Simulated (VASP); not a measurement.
# Al3N (P6_3mc) in VASP: single point with PBE

Aim: the single point of Al3N with PBE.

Everything below comes from runs of VASP 6.6.1. Logs are shortened: lines on timing, memory, paths and dates and some standing lists are left out, and cuts for length are marked.

## 1. The cell of the first run

The typed cell holds 8 atoms: a = 5.901 Å, b = 5.901 Å, c = 4.682 Å, α = 90.00°, β = 90.00°, γ = 120.00°.

The cell was generated, and may not be a known phase.

## 2. Single point, PBE

Input file INCAR:

```
SYSTEM = Al3N
ALGO = Normal ; EDIFF = 1E-6
ENCUT = 600 ; GGA = PE
GGA_COMPAT = .FALSE. ; ISIF = 2
ISMEAR = 0 ; LASPH = .TRUE.
LCHARG = .FALSE. ; LREAL = .FALSE.
LWAVE = .FALSE. ; NBANDS = 24
NELM = 120 ; PREC = Accurate
SIGMA = 0.2
```

Input file KPOINTS:

```
k-points
0
G
  3 3 4
  0 0 0
```

Input file POSCAR:

```
Al3N
1.0
    5.9012045790      0.0000000000      0.0000000000
   -2.9506022895      5.1105930784      0.0000000000
    0.0000000000      0.0000000000      4.6820741729
Al N
6 2
Direct
    0.8452307006      0.1547692994      1.0293179211
    0.8452307006      0.6904614012      1.0293179211
    0.3095385988      0.1547692994      1.0293179211
    0.1547692994      0.8452307006      0.5293179211
    0.1547692994      0.3095385988      0.5293179211
    0.6904614012      0.8452307006      0.5293179211
    0.3333333333      0.6666666667      0.5296761266
    0.6666666667      0.3333333333      0.0296761266
```

Potentials or basis: VASP PAW PBE potentials, release 64 (Al, N).

Launch:

```bash
$ cat potpaw_PBE.64/Al/POTCAR potpaw_PBE.64/N/POTCAR > POTCAR
$ mpirun -np 1 vasp_std > vasp.out
```

OUTCAR:

```text
SYSTEM = Al3N
   EDIFF = 1E-6
   ENCUT = 600
   GGA = PE
   ISIF = 2
   ISMEAR = 0
   LASPH = .TRUE.
   LREAL = .FALSE.
   NELM = 120
   PREC = Accurate

 ion  position               nearest neighbor table
   1  0.845  0.155  0.029-   8 1.83   3 2.74   2 2.74   5 2.83   5 2.83   6 2.83   6 2.83   3 3.16
                             2 3.16
   2  0.845  0.690  0.029-   8 1.83   3 2.74   1 2.74   6 2.83   4 2.83   4 2.83   6 2.83   1 3.16
                             3 3.16
   3  0.310  0.155  0.029-   8 1.83   1 2.74   2 2.74   5 2.83   5 2.83   4 2.83   4 2.83   1 3.16
                             2 3.16
   4  0.155  0.845  0.529-   7 1.83   6 2.74   5 2.74   2 2.83   2 2.83   3 2.83   3 2.83   6 3.16
                             5 3.16
   5  0.155  0.310  0.529-   7 1.83   6 2.74   4 2.74   3 2.83   1 2.83   1 2.83   3 2.83   4 3.16
                             6 3.16
   6  0.690  0.845  0.529-   7 1.83   4 2.74   5 2.74   2 2.83   2 2.83   1 2.83   1 2.83   4 3.16
                             5 3.16
   7  0.333  0.667  0.530-   4 1.83   6 1.83   5 1.83
   8  0.667  0.333  0.030-   1 1.83   3 1.83   2 1.83

  LATTYP: Found a hexagonal cell.
 ALAT       =     5.9012045790
 C/A-ratio  =     0.7934099064

  Lattice vectors:

 A1 = (   5.9012045790,   0.0000000000,   0.0000000000)
 A2 = (  -2.9506022895,   5.1105930784,   0.0000000000)
 A3 = (   0.0000000000,   0.0000000000,   4.6820741729)

Analysis of symmetry for initial positions (statically):
=====================================================================
 Subroutine PRICEL returns:
 Original cell was already a primitive cell.

 Routine SETGRP: Setting up the symmetry group for a
 hexagonal supercell.

 Subroutine GETGRP returns: Found 12 space group operations
 (whereof  6 operations were pure point group operations)
 out of a pool of 24 trial point group operations.

The static configuration has the point symmetry C_3v.
 The point group associated with its full space group is C_6v.

Analysis of symmetry for dynamics (positions and initial velocities):
=====================================================================
 Subroutine PRICEL returns:
 Original cell was already a primitive cell.

 Routine SETGRP: Setting up the symmetry group for a
 hexagonal supercell.

 Subroutine GETGRP returns: Found 12 space group operations
 (whereof  6 operations were pure point group operations)
 out of a pool of 24 trial point group operations.

The dynamic configuration has the point symmetry C_3v.
 The point group associated with its full space group is C_6v.

 Subroutine INISYM returns: Found 12 space group operations
 (whereof  6 operations are pure point group operations),
 and found     1 'primitive' translations

----------------------------------------------------------------------------------------

                                     Primitive cell

  volume of cell :     141.2051

  direct lattice vectors                    reciprocal lattice vectors
     5.901204579  0.000000000  0.000000000     0.169456928  0.097836003  0.000000000
    -2.950602289  5.110593078  0.000000000     0.000000000  0.195672006  0.000000000
     0.000000000  0.000000000  4.682074173     0.000000000  0.000000000  0.213580555

  length of vectors
     5.901204579  5.901204579  4.682074173     0.195672006  0.195672006  0.213580555

  position of ions in fractional coordinates (direct lattice)
     0.845230701  0.154769299  0.029317921
     0.845230701  0.690461401  0.029317921
     0.309538599  0.154769299  0.029317921
     0.154769299  0.845230701  0.529317921
     0.154769299  0.309538599  0.529317921
     0.690461401  0.845230701  0.529317921
     0.333333333  0.666666667  0.529676127
     0.666666667  0.333333333  0.029676127

  ion indices of the primitive-cell ions
   primitive index   ion index
                 1           1
                 2           2
                 3           3
                 4           4
                 5           5
                 6           6
                 7           7
                 8           8

----------------------------------------------------------------------------------------

 KPOINTS: k-points

Automatic generation of k-mesh.
 Grid dimensions read from file:
 generate k-points for:    3    3    4

 Generating k-lattice:

  Cartesian coordinates                     Fractional coordinates (reciprocal lattice)
     0.056485643  0.032612001  0.000000000     0.333333333 -0.000000000  0.000000000
     0.000000000  0.065224002  0.000000000     0.000000000  0.333333333  0.000000000
     0.000000000  0.000000000  0.053395139     0.000000000  0.000000000  0.250000000

  Length of vectors
     0.065224002  0.065224002  0.053395139

  Shift w.r.t. Gamma in fractional coordinates (k-lattice)
     0.000000000  0.000000000  0.000000000

 Subroutine IBZKPT returns following result:
 ===========================================

 Found      9 irreducible k-points:

 Following reciprocal coordinates:
            Coordinates               Weight
  0.000000  0.000000  0.000000      1.000000
  0.333333 -0.000000  0.000000      6.000000
  0.333333  0.333333  0.000000      2.000000
  0.000000  0.000000  0.250000      2.000000
  0.333333 -0.000000  0.250000     12.000000
  0.333333  0.333333  0.250000      4.000000
  0.000000  0.000000  0.500000      1.000000
  0.333333 -0.000000  0.500000      6.000000
  0.333333  0.333333  0.500000      2.000000
   k-points           NKPTS =      9   k-points in BZ     NKDIM =      9   number of bands    NBANDS=     24
   number of dos      NEDOS =    301   number of ions     NIONS =      8
   total plane-waves  NPLWV =  92160
   dimension x,y,z NGX =    48 NGY =   48 NGZ =   40
   dimension x,y,z NGXF=    96 NGYF=   96 NGZF=   80
   ions per type =               6   2
   NGX,Y,Z   is equivalent  to a cutoff of  13.52, 13.52, 14.20 a.u.
   NGXF,Y,Z  is equivalent  to a cutoff of  27.04, 27.04, 28.41 a.u.
 SYSTEM =  Al3N
   PREC   = accura    normal or accurate (medium, high low for compatibility)
   ISTART =      0    job   : 0-new  1-cont  2-samecut
   ICHARG =      2    charge: 1-file 2-atom 10-const
   ISPIN  =      1    spin polarized calculation?
   LNONCOLLINEAR =      F non collinear calculations
   LSORBIT =      F    spin-orbit coupling
   LASPH  =      T    aspherical Exc in radial PAW
   ENCUT  =  600.0 eV  44.10 Ry    6.64 a.u.  11.79 11.79  9.35*2*pi/ulx,y,z
   NELM   =    120;   NELMIN=  2; NELMDL= -5     # of ELM steps
   EDIFF  = 0.1E-05   stopping-criterion for ELM
   LREAL  =      F    real-space projection
   EDIFFG = 0.1E-04   stopping-criterion for IOM
   NSW    =      0    number of steps for IOM
   IBRION =     -1    ionic relax: 0-MD 1-quasi-New 2-CG
   NFREE  =      0    steps in history (QN), initial steepest desc. (CG)
   ISIF   =      2    stress and relaxation
   ISYM   =      2    0-nonsym 1-usesym 2-fastsym
   POTIM  = 0.5000    time-step for ionic-motion
   TEBEG  =    0.0;   TEEND  =   0.0 temperature during run
   PSTRESS=    0.0 pullay stress
   NELECT =      28.0000    total number of electrons
   NUPDOWN=      -1.0000    fix difference up-down
   EMIN   =  10.00;   EMAX   =-10.00  energy-range for DOS
   EFERMI =   0.00;   METHOD = LEGACY
   ISMEAR =     0;   SIGMA  =   0.20  broadening in eV -4-tet -1-fermi 0-gaus
   EFERMI_NEDOS =   21; number of points for ismear=-14 and -15
   IALGO  =     38    algorithm
   IMIX   =      4    mixing-type and parameters
     AMIX     =   0.40;   BMIX     =  1.00
     AMIX_MAG =   1.60;   BMIX_MAG =  1.00
  volume/ion in A,a.u.               =      17.65       119.11
  Fermi-wavevector in a.u.,A,eV,Ry     =   0.954650  1.804027 12.399755  0.911356
  Thomas-Fermi vector in A             =   2.083416
   LORBIT       =      0    0 simple, 1 ext, 2 COOP (PROOUT), +10 PAW based schemes
   GGA     = PE    functional components
   LHFCALC =     F    Hartree Fock is set to
   AEXX    =    0.0000 exact exchange contribution
   IVDW    =     0    specifies the selected vdW correction
   LEPSILON=     F    determine dielectric tensor
   LRPA    =     F    only Hartree local field effects (RPA)
 non-spin polarized calculation
 Gauss-broadening in eV      SIGMA  =   0.20
  energy-cutoff  :      600.00
  volume of cell :      141.21
 maximum number of plane-waves:      4735
 NGX is ok and might be reduce to    48

 number of electron      28.0000001 magnetization

 Free energy of the ion-electron system (eV)
  ---------------------------------------------------
  ext. energy  EPLUGINS =         0.00000000
  ---------------------------------------------------
  free energy    TOTEN  =       -40.15748524 eV

  energy without entropy =      -40.13119176  energy(sigma->0) =      -40.14433850

 E-fermi :   5.2141     XC(G=0):  -9.1976

 val. band max:        5.1741670070   @ k =   0.0000   0.0000   0.0000
 cond. band min:       5.7275231364   @ k =   0.3333  -0.0000   0.2500
 fundamental gap:      0.5533561294
 Fermi energy:         5.2141304539

 k-point     1 :       0.0000    0.0000    0.0000
  band No.  band energies     occupation
      1      -9.7466      2.00000
      2      -9.3557      2.00000
      3      -3.2034      2.00000
      4      -0.5716      2.00000
      5      -0.5716      2.00000
      6      -0.5660      2.00000
[... 16 lines left out ...]
     23       9.6619      0.00000
     24      11.1213      0.00000

 k-point     2 :       0.3333   -0.0000    0.0000
  band No.  band energies     occupation
      1      -9.6430      2.00000
      2      -9.4236      2.00000
      3      -3.6370      2.00000
      4      -1.3728      2.00000
      5      -0.7878      2.00000
      6       0.3447      2.00000
[... 16 lines left out ...]
     23      10.1540      0.00000
     24      10.3198      0.00000
[... 160 lines left out ...]
     23      10.6706      0.00000
     24      10.6706      0.00000

 k-point     9 :       0.3333    0.3333    0.5000
  band No.  band energies     occupation
      1      -9.4946      2.00000
      2      -9.4946      2.00000
      3      -2.2839      2.00000
      4      -2.2839      2.00000
      5      -0.9086      2.00000
      6      -0.9086      2.00000
[... 16 lines left out ...]
     23      11.4817      0.00000
     24      11.4817      0.00000

------------------------ aborting loop because EDIFF is reached ----------------------------------------

  FORCE on cell =-STRESS in cart. coord.  units (eV):
  Direction    XX          YY          ZZ          XY          YZ          ZX
  --------------------------------------------------------------------------------------
  -------------------------------------------------------------------------------------
  Total       -0.0701054     -0.0701054     -0.0449325      0.0000000      0.0000000      0.0000000
  in kB       -0.7954479     -0.7954479     -0.5098243      0.0000000      0.0000000      0.0000000
  external PRESSURE =      -0.7002400 kB  Pullay stress =       0.0000000 kB

 VOLUME and BASIS-vectors are now :
 -----------------------------------------------------------------------------
  energy-cutoff  :      600.00
  volume of cell :      141.21
      direct lattice vectors                 reciprocal lattice vectors
     5.901204579  0.000000000  0.000000000     0.169456928  0.097836003  0.000000000
    -2.950602289  5.110593078  0.000000000     0.000000000  0.195672006  0.000000000
     0.000000000  0.000000000  4.682074173     0.000000000  0.000000000  0.213580555

 POSITION                                       TOTAL-FORCE (eV/Angst)
 -----------------------------------------------------------------------------------
      4.53122      0.79096      0.13727        -0.001056      0.000609      0.000774
      2.95060      3.52867      0.13727         0.000000     -0.001219      0.000774
      1.36999      0.79096      0.13727         0.001056      0.000609      0.000774
     -1.58061      4.31963      2.47831         0.001056     -0.000609      0.000774
      0.00000      1.58193      2.47831         0.000000      0.001219      0.000774
      1.58061      4.31963      2.47831        -0.001056     -0.000609      0.000774
     -0.00000      3.40706      2.47998         0.000000     -0.000000     -0.002321
      2.95060      1.70353      0.13895         0.000000     -0.000000     -0.002321
 -----------------------------------------------------------------------------------
    total drift:                                0.000000     -0.000000     -0.000084

  FREE ENERGIE OF THE ION-ELECTRON SYSTEM (eV)
  ---------------------------------------------------
  free  energy   TOTEN  =       -40.1574852411 eV

  energy  without entropy=      -40.1311917561  energy(sigma->0) =      -40.14433850
```

Run time: 43 s. Hardware: 1 thread of Intel Xeon 8481C, shared host; peak memory 0.28 GiB.

What came out:

```
Free energy            : -40.1575 eV
Pressure               : -0.1 GPa
Band gap on the k mesh : zero (bands 14 and 15 overlap by 0.16 eV)
```

Forces in eV/Å, atoms in the order of the input:
```
Al  -0.001  0.001  0.001
Al   0.000 -0.001  0.001
Al   0.001  0.001  0.001
Al   0.001 -0.001  0.001
Al   0.000  0.001  0.001
Al  -0.001 -0.001  0.001
N    0.000  0.000 -0.002
N    0.000  0.000 -0.002
```

Levels at points of the mesh, in eV from the Fermi level:
```tsv
k point	band 12	band 13	band 14	band 15	band 16	band 17
(0.00, 0.00, 0.00)	-2.13	-0.83	-0.04	0.63	0.63	1.06
(0.00, 0.00, 0.50)	-2.57	-2.57	-2.57	2.38	2.38	2.38
```

Caveat: the k points lie up to 0.41 Å⁻¹ apart; semilocal functionals underestimate gaps, and a narrow one can read as zero.

The gap in the log of VASP goes by the Fermi energy; the results here count the filled bands.